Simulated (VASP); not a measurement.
Write the native input for VASP 6.6.1 that does the following.

* Task: single point
* Functional: HSE06
* Potentials or basis: VASP PAW PBE potentials, release 64 (Ti_sv, O)
* Cutoff: 520 eV
* k mesh: 6 × 6 × 6
* Occupations: gaussian, width 0.01 eV
* Spin: no spin polarisation
* Dipole correction: no
* Grid for exact exchange (PRECFOCK): Normal
* Further INCAR settings: ALGO = Normal; EDIFF = 1e-06; NBANDS = 19
* Share of exact exchange: 0.25
* Screening parameter: 0.2079 1/Å

TiO2:

```
Ti O
1.0
    -0.04794    2.39683    2.39683
     2.39683   -0.04794    2.39683
     2.34889    2.34889    0.00000
Ti O
1 2
Direct
  0.00000 0.00000 0.00000
  0.25224 0.25224 0.24776
  0.74776 0.74776 0.75224
```

This cell differs from its parent crystal: shear xy strain -4.0%.

One way to write it, as run:

POSCAR

```
TiO2
1.0
   -0.0479365451      2.3968272525      2.3968272525
    2.3968272525     -0.0479365451      2.3968272525
    2.3488907075      2.3488907075      0.0000000000
Ti O
1 2
Direct
    0.0000000000      0.0000000000      0.0000000000
    0.2522379158      0.2522379158      0.2477620842
    0.7477620842      0.7477620842      0.7522379158
```

INCAR.step1

```
SYSTEM = TiO2
PREC = Accurate
ENCUT = 520
EDIFF = 1E-5
ISMEAR = 0
SIGMA = 0.01
LREAL = .FALSE.
LASPH = .TRUE.
NELM = 100
ALGO = Normal
ISIF = 2
LWAVE = .TRUE.
NBANDS = 19
GGA = PE
KPAR = 2
```

INCAR.step2

```
SYSTEM = TiO2
PREC = Accurate
ENCUT = 520
EDIFF = 1E-6
ISMEAR = 0
SIGMA = 0.01
LREAL = .FALSE.
LASPH = .TRUE.
NELM = 100
ALGO = Normal
ISIF = 2
LWAVE = .FALSE.
LCHARG = .TRUE.
GGA = PE
LHFCALC = .TRUE.
HFSCREEN = 0.2079
PRECFOCK = Normal
LVHAR = .TRUE.
NBANDS = 19
ISTART = 1
KPAR = 2
```

KPOINTS

```
Automatic mesh
0
G
  6 6 6
  0 0 0
```

Potentials or basis: VASP PAW PBE potentials, release 64 (Ti_sv, O).

Run with:

```bash
$ cat potpaw_PBE.64/Ti_sv/POTCAR potpaw_PBE.64/O/POTCAR > POTCAR
$ cp INCAR.step1 INCAR
$ mpirun -np 2 vasp_std > vasp.out
$ cp INCAR.step2 INCAR
$ mpirun -np 2 vasp_std > vasp.out
```

It gave:

```yaml
Pressure: -2.7 GPa
Largest_force: 0.020 eV/Å
Band_gap_on_the_k_mesh: 2.60 eV (least direct gap 3.32 eV)
```

Caveat: the cell differs from its parent crystal (shear xy strain -4.0%); the structure was generated, so it needn't be the stable form of TiO2; the PAW data sets were made with another functional, which shifts forces and pressure a little.

It took 2.6 h on 2 MPI ranks on Intel(R) Xeon(R) Platinum 8259CL CPU @ 2.50GHz (Skylake/Cascade Lake) (shared host), peak memory 0.27 GiB a rank.
